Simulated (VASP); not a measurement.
# TiSi2 (P6/mmm) in VASP: single point with LDA

Aim: the single point of TiSi2 with LDA.

All numbers are computed with VASP 6.6.1; they aren't measurements. Logs are shortened: lines on timing, memory, paths and dates and some standing lists are left out, and cuts for length are marked.

## Step 1: The cell of the first run

It takes space group P6/mmm (No. 191, hexagonal). Conventional cell: a = 3.577 Å, b = 3.577 Å, c = 3.647 Å, α = 90.00°, β = 90.00°, γ = 120.00°. Ti (site symmetry 6/mmm) has 12 Si at 2.76 Å and 8 Ti at 3.58 to 3.65 Å within 3.7 Å. Within 2.8 Å of Si (site symmetry -6m2) lie 3 Si at 2.07 Å and 6 Ti at 2.76 Å.

## Step 2: Single point, LDA

The input, POSCAR:

```
TiSi2
1.0
    1.7886573600      3.0980401500      0.0000000000
   -1.7886573600      3.0980401500      0.0000000000
    0.0000000000      0.0000000000      3.6468866200
Ti Si
1 2
Direct
    0.0000000000      0.0000000000      0.0000000000
    0.3333300000      0.3333300000      0.5000000000
    0.6666700000      0.6666600000      0.5000000000
```

The input, INCAR.step1:

```
PREC = Accurate
ENCUT = 400
EDIFF = 1E-6
ISMEAR = 0
SIGMA = 0.0253
LREAL = False
LASPH = True
NELM = 120
ALGO = Normal
ISIF = 2
LWAVE = False
LCHARG = True
LMAXMIX = 4
NBANDS = 17
GGA_COMPAT = False
NEDOS = 2001
LORBIT = 11
```

The input, KPOINTS.step1:

```
regular mesh
0
Gamma
  8 8 7
```

The input, INCAR.step2:

```
PREC = Accurate
ENCUT = 400
EDIFF = 1E-6
ISMEAR = -5
SIGMA = 0.0253
LREAL = False
LASPH = True
NELM = 120
ALGO = Normal
ISIF = 2
LWAVE = False
LCHARG = False
LMAXMIX = 4
LORBIT = 11
NEDOS = 1001
ICHARG = 11
GGA_COMPAT = False
```

The input, KPOINTS.step2:

```
regular mesh
0
Gamma
  12 12 11
```

Potentials or basis: VASP PAW LDA potentials, release 64 (Ti_sv, Si).

On the command line:

```
$ cat potpaw_LDA.64/Ti_sv/POTCAR potpaw_LDA.64/Si/POTCAR > POTCAR
$ cp INCAR.step1 INCAR
$ cp KPOINTS.step1 KPOINTS
$ mpirun -np 1 vasp_std > vasp.out
$ cp INCAR.step2 INCAR
$ cp KPOINTS.step2 KPOINTS
$ mpirun -np 1 vasp_std > vasp.out
```

OUTCAR:

```text
PREC = Accurate
   ENCUT = 400
   EDIFF = 1E-6
   ISMEAR = -5
   LREAL = False
   LASPH = True
   NELM = 120
   ISIF = 2
   LORBIT = 11
   ICHARG = 11

 ion  position               nearest neighbor table
   1  0.000  0.000  0.000-   2 2.76   2 2.76   3 2.76   3 2.76   3 2.76   3 2.76   2 2.76   2 2.76
                             2 2.76   2 2.76   3 2.76   3 2.76
   2  0.333  0.333  0.500-   3 2.07   3 2.07   3 2.07   1 2.76   1 2.76   1 2.76   1 2.76   1 2.76
                             1 2.76
   3  0.667  0.667  0.500-   2 2.07   2 2.07   2 2.07   1 2.76   1 2.76   1 2.76   1 2.76   1 2.76
                             1 2.76

  LATTYP: Found a hexagonal cell.
 ALAT       =     3.5773101518
 C/A-ratio  =     1.0194493810

  Lattice vectors:

 A1 = (   1.7886573600,  -3.0980401500,   0.0000000000)
 A2 = (   1.7886573600,   3.0980401500,   0.0000000000)
 A3 = (   0.0000000000,   0.0000000000,   3.6468866200)

Analysis of symmetry for initial positions (statically):
=====================================================================
 Subroutine PRICEL returns:
 Original cell was already a primitive cell.

 Routine SETGRP: Setting up the symmetry group for a
 hexagonal supercell.

 Subroutine GETGRP returns: Found  4 space group operations
 (whereof  4 operations were pure point group operations)
 out of a pool of 24 trial point group operations.

The static configuration has the point symmetry C_2v.

Analysis of symmetry for dynamics (positions and initial velocities):
=====================================================================
 Subroutine PRICEL returns:
 Original cell was already a primitive cell.

 Routine SETGRP: Setting up the symmetry group for a
 hexagonal supercell.

 Subroutine GETGRP returns: Found  4 space group operations
 (whereof  4 operations were pure point group operations)
 out of a pool of 24 trial point group operations.

The dynamic configuration has the point symmetry C_2v.

 Subroutine INISYM returns: Found  4 space group operations
 (whereof  4 operations are pure point group operations),
 and found     1 'primitive' translations

----------------------------------------------------------------------------------------

                                     Primitive cell

  volume of cell :      40.4172

  direct lattice vectors                    reciprocal lattice vectors
     1.788657360  3.098040150  0.000000000     0.279539285  0.161392356  0.000000000
    -1.788657360  3.098040150  0.000000000    -0.279539285  0.161392356  0.000000000
     0.000000000  0.000000000  3.646886620     0.000000000  0.000000000  0.274206496

  length of vectors
     3.577310152  3.577310152  3.646886620     0.322784301  0.322784301  0.274206496

  position of ions in fractional coordinates (direct lattice)
     0.000000000  0.000000000  0.000000000
     0.333330000  0.333330000  0.500000000
     0.666670000  0.666660000  0.500000000

  ion indices of the primitive-cell ions
   primitive index   ion index
                 1           1
                 2           2
                 3           3

----------------------------------------------------------------------------------------

 KPOINTS: regular mesh

Automatic generation of k-mesh.
 Grid dimensions read from file:
 generate k-points for:   12   12   11

 Generating k-lattice:

  Cartesian coordinates                     Fractional coordinates (reciprocal lattice)
     0.023294940  0.013449363  0.000000000     0.083333333 -0.000000000  0.000000000
    -0.023294940  0.013449363  0.000000000    -0.000000000  0.083333333  0.000000000
     0.000000000  0.000000000  0.024927863     0.000000000  0.000000000  0.090909091

  Length of vectors
     0.026898692  0.026898692  0.024927863

  Shift w.r.t. Gamma in fractional coordinates (k-lattice)
     0.000000000  0.000000000  0.000000000

 TETIRR: Found   3882 inequivalent tetrahedra from     9504

 Subroutine IBZKPT returns following result:
 ===========================================

 Found    258 irreducible k-points:

 Following reciprocal coordinates:
            Coordinates               Weight
  0.000000  0.000000  0.000000      1.000000
  0.083333  0.000000  0.000000      2.000000
  0.083333  0.083333  0.000000      4.000000
  0.166667  0.000000  0.000000      2.000000
  0.166667  0.166667  0.000000      4.000000
  0.250000  0.000000  0.000000      2.000000
[... 16 lines left out ...]
  0.333333  0.416667  0.000000      4.000000
 -0.083333  0.333333  0.000000      4.000000
 [... further k-points ...]
   k-points           NKPTS =    258   k-points in BZ     NKDIM =    258   number of bands    NBANDS=     14
   number of dos      NEDOS =   1001   number of ions     NIONS =      3
   total plane-waves  NPLWV =  13824
   dimension x,y,z NGX =    24 NGY =   24 NGZ =   24
   dimension x,y,z NGXF=    48 NGYF=   48 NGZF=   48
   ions per type =               1   2
   NGX,Y,Z   is equivalent  to a cutoff of  11.15, 11.15, 10.94 a.u.
   NGXF,Y,Z  is equivalent  to a cutoff of  22.31, 22.31, 21.88 a.u.
 SYSTEM =  unknown system
   PREC   = accura    normal or accurate (medium, high low for compatibility)
   ISTART =      0    job   : 0-new  1-cont  2-samecut
   ICHARG =     11    charge: 1-file 2-atom 10-const
   ISPIN  =      1    spin polarized calculation?
   LNONCOLLINEAR =      F non collinear calculations
   LSORBIT =      F    spin-orbit coupling
   LASPH  =      T    aspherical Exc in radial PAW
   ENCUT  =  400.0 eV  29.40 Ry    5.42 a.u.   5.83  5.83  5.95*2*pi/ulx,y,z
   NELM   =    120;   NELMIN=  2; NELMDL=  0     # of ELM steps
   EDIFF  = 0.1E-05   stopping-criterion for ELM
   LREAL  =      F    real-space projection
   EDIFFG = 0.1E-04   stopping-criterion for IOM
   NSW    =      0    number of steps for IOM
   IBRION =     -1    ionic relax: 0-MD 1-quasi-New 2-CG
   NFREE  =      0    steps in history (QN), initial steepest desc. (CG)
   ISIF   =      2    stress and relaxation
   ISYM   =      2    0-nonsym 1-usesym 2-fastsym
   POTIM  = 0.5000    time-step for ionic-motion
   TEBEG  =    0.0;   TEEND  =   0.0 temperature during run
   PSTRESS=    0.0 pullay stress
   NELECT =      20.0000    total number of electrons
   NUPDOWN=      -1.0000    fix difference up-down
   EMIN   =  10.00;   EMAX   =-10.00  energy-range for DOS
   EFERMI =   0.00;   METHOD = LEGACY
   ISMEAR =    -5;   SIGMA  =   0.03  broadening in eV -4-tet -1-fermi 0-gaus
   EFERMI_NEDOS =   21; number of points for ismear=-14 and -15
   IALGO  =     38    algorithm
   IMIX   =      4    mixing-type and parameters
     AMIX     =   0.40;   BMIX     =  1.00
     AMIX_MAG =   1.60;   BMIX_MAG =  1.00
  volume/ion in A,a.u.               =      13.47        90.92
  Fermi-wavevector in a.u.,A,eV,Ry     =   1.294879  2.446967 22.813063  1.676713
  Thomas-Fermi vector in A             =   2.426434
   LORBIT       =     11    0 simple, 1 ext, 2 COOP (PROOUT), +10 PAW based schemes
   GGA     = CA    functional components
   LHFCALC =     F    Hartree Fock is set to
   AEXX    =    0.0000 exact exchange contribution
   IVDW    =     0    specifies the selected vdW correction
   LEPSILON=     F    determine dielectric tensor
   LRPA    =     F    only Hartree local field effects (RPA)
 non-spin polarized calculation
 Fermi weights with tetrahedron method with Bloechl corrections
  energy-cutoff  :      400.00
  volume of cell :       40.42
 maximum number of plane-waves:       749

 number of electron      20.0000000 magnetization

 Free energy of the ion-electron system (eV)
  ---------------------------------------------------
  ext. energy  EPLUGINS =         0.00000000
  ---------------------------------------------------
  free energy    TOTEN  =       -19.84776611 eV

  energy without entropy =      -19.84776611  energy(sigma->0) =      -19.84776611

 E-fermi :  11.4685     XC(G=0): -11.9341

 val. band max:       11.6510335715   @ k =  -0.3333   0.3333   0.0909
 cond. band min:      11.3732382994   @ k =   0.3333   0.0000   0.1818
 fundamental gap:     -0.2777952721
 Fermi energy:        11.4684628603

 k-point     1 :       0.0000    0.0000    0.0000
  band No.  band energies     occupation
      1     -45.1541      2.00000
      2     -21.8517      2.00000
      3     -21.8200      2.00000
      4     -21.8200      2.00000
      5      -2.9915      2.00000
      6       7.5841      2.00000
      7       7.5842      2.00000
      8       8.0054      2.00000
      9       8.7352      2.00000
     10      11.8840     -0.12855
     11      11.8840     -0.17540
     12      12.3231      0.00000
     13      12.3232      0.00000
     14      12.8962      0.00000

 k-point     2 :       0.0833    0.0000    0.0000
  band No.  band energies     occupation
      1     -45.1536      2.00000
      2     -21.8509      2.00000
      3     -21.8257      2.00000
      4     -21.8214      2.00000
      5      -2.8863      2.00000
      6       7.0727      2.00000
      7       7.5111      2.00000
      8       7.9939      2.00000
      9       8.7609      2.00000
     10      11.8333     -0.05554
     11      11.9129     -0.22183
     12      11.9635      0.00000
     13      12.2040      0.00000
     14      13.3480      0.00000
[... 343 lines left out ...]
      1     -45.1477      2.00000
      2     -21.8917      2.00000
      3     -21.8407      2.00000
      4     -21.8403      2.00000
      5      -0.8930      2.00000
      6       2.5956      2.00000
      7       6.1060      2.00000
      8       8.0179      2.00000
      9       8.8797      2.00000
     10      10.9184      2.00000
     11      11.9035     -0.00966
     12      12.5983      0.00000
     13      12.7839      0.00000
     14      13.6269      0.00000

 k-point    24 :      -0.0833    0.3333    0.0000
  band No.  band energies     occupation
      1     -45.1477      2.00000
      2     -21.8917      2.00000
      3     -21.8407      2.00000
      4     -21.8403      2.00000
      5      -0.8930      2.00000
      6       2.5956      2.00000
      7       6.1060      2.00000
      8       8.0179      2.00000
      9       8.8797      2.00000
     10      10.9183      2.00000
     11      11.9035     -0.00880
     12      12.5983      0.00000
     13      12.7839      0.00000
     14      13.6269      0.00000

 [... further k-points ...]

------------------------ aborting loop because EDIFF is reached ----------------------------------------

  FORCE on cell =-STRESS in cart. coord.  units (eV):
  Direction    XX          YY          ZZ          XY          YZ          ZX
  --------------------------------------------------------------------------------------
  -------------------------------------------------------------------------------------
  Total       10.3390111     10.3530880     -3.2188718     -0.0122215      0.0000000      0.0000000
  in kB      409.8482924    410.4063137   -127.5991600     -0.4844701      0.0000000      0.0000000
  external PRESSURE =     230.8851487 kB  Pullay stress =       0.0000000 kB

 VOLUME and BASIS-vectors are now :
 -----------------------------------------------------------------------------
  energy-cutoff  :      400.00
  volume of cell :       40.42
      direct lattice vectors                 reciprocal lattice vectors
     1.788657360  3.098040150  0.000000000     0.279539285  0.161392356  0.000000000
    -1.788657360  3.098040150  0.000000000    -0.279539285  0.161392356  0.000000000
     0.000000000  0.000000000  3.646886620     0.000000000  0.000000000  0.274206496

 POSITION                                       TOTAL-FORCE (eV/Angst)
 -----------------------------------------------------------------------------------
      0.00000      0.00000      0.00000         0.000001     -0.000001      0.000000
      0.00000      2.06534      1.82344        -0.002035     -0.001174      0.000000
      0.00002      4.13071      1.82344         0.002034      0.001175      0.000000
 -----------------------------------------------------------------------------------
    total drift:                                0.000002     -0.000003      0.000000

  FREE ENERGIE OF THE ION-ELECTRON SYSTEM (eV)
  ---------------------------------------------------
  free  energy   TOTEN  =       -19.8477661088 eV

  energy  without entropy=      -19.8477661088  energy(sigma->0) =      -19.84776611

 total charge

# of ion       s       p       d       tot
------------------------------------------
    1        2.135   6.090   2.096  10.322
    2        0.772   1.138   0.000   1.910
    3        0.772   1.138   0.000   1.910
--------------------------------------------------
tot          3.680   8.366   2.096  14.143
```

Run time: 72 s. Hardware: 1 thread of Intel Xeon 8481C, shared host; peak memory 0.21 GiB.

Results:

* Valence electrons inside the program's atomic spheres: Ti 10.32; Si 1.91
